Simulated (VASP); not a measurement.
Here is a VASP 6.6.1 calculation.

Contents of INCAR:

```
  ALGO = Normal
  EDIFF = 1E-7
  ENCUT = 520
  GGA = PE
  ISIF = 2
  ISMEAR = 0
  LASPH = True
  LCHARG = False
  LREAL = False
  LWAVE = False
  NBANDS = 48
  NELM = 80
  PREC = Accurate
  SIGMA = 0.1
```

File KPOINTS:

```
k-points
0
Gamma
  6 6 6
```

File POSCAR:

```
AlTlCl3
1.0
    3.5988679163      2.0778073602      5.8715239004
   -3.5988679163      2.0778073602      5.8715239004
    0.0000000000     -4.1556147205      5.8715239004
Al Tl Cl
2 2 6
Direct
    0.5000000000      0.5000000000      0.5000000000
    0.0000000000      0.0000000000      0.0000000000
    0.7500000000      0.7500000000      0.7500000000
    0.2500000000      0.2500000000      0.2500000000
    0.7673770032      0.2500000000      0.7326229968
    0.7326229968      0.7673770032      0.2500000000
    0.2500000000      0.7326229968      0.7673770032
    0.2326229968      0.7500000000      0.2673770032
    0.2673770032      0.2326229968      0.7500000000
    0.7500000000      0.2673770032      0.2326229968
```

Potentials or basis: VASP PAW PBE potentials, release 64 (Al, Tl_d, Cl).

Launch:

```sh
$ cat potpaw_PBE.64/Al/POTCAR potpaw_PBE.64/Tl_d/POTCAR potpaw_PBE.64/Cl/POTCAR > POTCAR
$ mpirun -np 1 vasp_std > vasp.out
```

Question: What does it give for the pressure?

Answer: 0.0 GPa.

Question: Predict the band gap on the k mesh.

Answer: Zero (bands 37 and 38 overlap by 0.48 eV).

Forces in eV/Å, atoms in the order of the input:
```
Al   0.000  0.000  0.000
Al   0.000  0.000  0.000
Tl   0.000  0.000  0.000
Tl   0.000  0.000  0.000
Cl  -0.001 -0.002  0.000
Cl   0.003  0.000  0.000
Cl  -0.001  0.002  0.000
Cl   0.001  0.002  0.000
Cl  -0.003  0.000  0.000
Cl   0.001 -0.002  0.000
```

Caveat: spin-orbit coupling is left out, which moves the levels of the heavy elements.

Time and hardware: the PBE single point behind this (10 atoms in its input) needed 6.4 min of wall time on one MPI rank of AMD EPYC 9R14 (Zen 4). The host was shared with other jobs.
